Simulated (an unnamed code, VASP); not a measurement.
Ta2N in VASP and in the unnamed code

File POSCAR:

```
Ta2N
1.0
    1.5730432106      0.9081969211      4.7509929007
   -1.5730432106      0.9081969211      4.7509929007
    0.0000000000     -1.8163938421      4.7509929007
Ta N
2 1
Direct
    0.7500000000      0.7500000000      0.7500000000
    0.2500000000      0.2500000000      0.2500000000
    0.0000000000      0.0000000000      0.0000000000
```

INCAR.step1

```
SYSTEM = Ta2N
PREC = Accurate
ENCUT = 660
ISMEAR = 0
SIGMA = 0.1
LREAL = .FALSE.
LASPH = .TRUE.
NELM = 200
ISPIN = 2
MAGMOM = 1 1 0
LMAXMIX = 4
NBANDS = 24
GGA = PE
ALGO = Normal
EDIFF = 1E-5
LWAVE = .TRUE.
LCHARG = .FALSE.
GGA_COMPAT = .FALSE.
```

File INCAR.step2:

```
SYSTEM = Ta2N
PREC = Accurate
ENCUT = 660
EDIFF = 1E-6
ISMEAR = 0
SIGMA = 0.1
LREAL = .FALSE.
LASPH = .TRUE.
NELM = 200
ALGO = Normal
ISIF = 2
LWAVE = .FALSE.
LCHARG = .FALSE.
ISPIN = 2
MAGMOM = 1 1 0
LORBIT = 11
LMAXMIX = 4
METAGGA = R2SCAN
LMIXTAU = .TRUE.
NBANDS = 24
ISTART = 1
GGA_COMPAT = .FALSE.
```

The input KPOINTS:

```
regular mesh
0
G
  6 6 6
  0 0 0
```

Input for the unnamed code:

```yaml
crystal:
  lattice:
    - [1.5730432106, 0.9081969211, 4.7509929007]
    - [-1.5730432106, 0.9081969211, 4.7509929007]
    - [0.0, -1.8163938421, 4.7509929007]
  atoms:
    - { symbol: Ta, position: [0.75, 0.75, 0.75], spin: 1.0 }
    - { symbol: Ta, position: [0.25, 0.25, 0.25], spin: 1.0 }
    - { symbol: "N", position: [0.0, 0.0, 0.0] }
basis:
  ecutwfc: 500
kpoints:
  mp_grid: { grid: [6, 6, 6] }
hamiltonian:
  xc: r2scan
scf:
  occupations: { method: gaussian, width: 0.1 }
  lower_state_search: "off"
output:
  forces: true
  stress: true
  eigenvalues: true
  populations: true
magnetization:
  spin_polarized: true
```

Alike in both runs: task single point; functional r2SCAN; k mesh 6 × 6 × 6; occupations gaussian, width 0.1 eV; collinear spin.

|  | VASP | unnamed code |
| --- | --- | --- |
| version | VASP 6.6.1 | unnamed code |
| potentials or method | VASP PAW PBE potentials, release 64 (Ta_pv, N) | scalar-relativistic, plane waves, PAW |
| plane-wave cutoff (eV) | 660 | 500 |
| valence electrons in the cell | 27 | 31 |

VASP gave:

```
gap on the k mesh at the Fermi level (eV)                     : none
pressure (GPa)                                                : -1.3
traceless stress, the component that is largest in VASP (GPa) : 13.67
rms of the force components (eV/Å)                            : 0.057
net moment per atom (μB)                                      : 0.00
```

**Question.** What did the unnamed code give for the same quantities?

**Answer.** gap on the k mesh at the Fermi level (eV): none; pressure (GPa): -2.4; traceless stress, the component that is largest in VASP (GPa): 13.73; rms of the force components (eV/Å): 0.023; net moment per atom (μB): 0.00.

VASP's potentials were made for PBE, not for r2SCAN. Atom by atom the forces differ by 0.034 eV/Å (rms over components). A gap of «none» marks a metal or a gap that the smearing closes. With one functional, cell and mesh, what is left measures potentials, basis and numerics. VASP's potentials hold 27 valence electrons a cell and the unnamed code's 31, so a difference there can come from the potentials and not from the codes. The unnamed code's warnings: seeded moment not kept, stability check not made.

The k mesh is coarse, so the values compare programs but aren't converged. Neither program's run includes spin-orbit coupling.

How long it took:

- unnamed code: 9.2 s of wall time on 1 thread of an Intel Xeon 6975P-C (Granite Rapids), started by `dft run input.yaml --threads 1 --pin off --max-ram 2560MiB --backend cpu --events-out ev --progress --plain --runs-dir out`.

Each run was timed once on a shared host, so it is rough. A run may also have computed things that aren't shown. The unnamed code was a development build.
